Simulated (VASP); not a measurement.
Input of a VASP 6.6.1 run:

INCAR

```
SYSTEM = NaCaMgC6N6
ALGO = Normal
EDIFF = 1E-6
EDIFFG = -0.01
ENCUT = 600
GGA = PE
IBRION = 2
ISIF = 3
ISMEAR = 0
LASPH = .TRUE.
LCHARG = .FALSE.
LREAL = Auto
LWAVE = .FALSE.
NELM = 60
NSW = 100
PREC = Accurate
SIGMA = 0.1
```

KPOINTS

```
k-points
0
G
  6 6 6
  0 0 0
```

Contents of POSCAR:

```
NaCaMgC6N6
1.0
    0.0000000000      5.8403557460      5.8403557460
    5.8403557460      0.0000000000      5.8403557460
    5.8403557460      5.8403557460      0.0000000000
Na Ca Mg C N
1 1 1 6 6
Direct
    0.2500000000      0.2500000000      0.2500000000
    0.5000000000      0.5000000000      0.5000000000
    0.0000000000      0.0000000000      0.0000000000
    0.8069927558      0.1930072442      0.1930072442
    0.8069927558      0.1930072442      0.8069927558
    0.8069927558      0.8069927558      0.1930072442
    0.1930072442      0.8069927558      0.8069927558
    0.1930072442      0.8069927558      0.1930072442
    0.1930072442      0.1930072442      0.8069927558
    0.7069425202      0.2930574798      0.2930574798
    0.7069425202      0.2930574798      0.7069425202
    0.7069425202      0.7069425202      0.2930574798
    0.2930574798      0.7069425202      0.7069425202
    0.2930574798      0.7069425202      0.2930574798
    0.2930574798      0.2930574798      0.7069425202
```

Potentials or basis: VASP PAW PBE potentials, release 64 (Na_pv, Ca_sv, Mg, C, N).

Command:

```sh
$ cat potpaw_PBE.64/Na_pv/POTCAR potpaw_PBE.64/Ca_sv/POTCAR potpaw_PBE.64/Mg/POTCAR potpaw_PBE.64/C/POTCAR potpaw_PBE.64/N/POTCAR > POTCAR
$ mpirun -np 1 vasp_std > vasp.out
```

Task: Predict the band gap on the k mesh.

Result: Zero (an odd number of electrons rules out a gap without spin polarisation).

Task: Predict the relaxed volume.

Result: 26.91 Å³/atom.

Task: Estimate the space group after relaxing (to 0.1 Å).

Result: F-43m (No. 216).

The path:
```
step  energy change (eV)  largest force (eV/Å)  pressure (GPa)  volume (Å³)
   1              0.0000                0.4109            0.62       398.43
   2              0.4555                3.8323           -3.28       404.33
   3             -0.0047                0.0862            0.21       398.95
   4             -0.0047                0.0692            0.23       398.92
   5             -0.0076                0.0444            0.13       400.94
   6             -0.0090                0.0139           -0.01       403.70
   7             -0.0091                0.0095           -0.01       403.64
```

Caveat: an odd number of electrons without spin polarisation forces a metal; a magnetic or distorted state may lie lower.

Time and hardware: the PBE cell relaxation behind this (15 atoms in its input) took 46 min of wall time on one MPI rank of Intel Xeon Platinum 8259CL (Skylake/Cascade Lake). The host was shared with other jobs, which can slow a run.
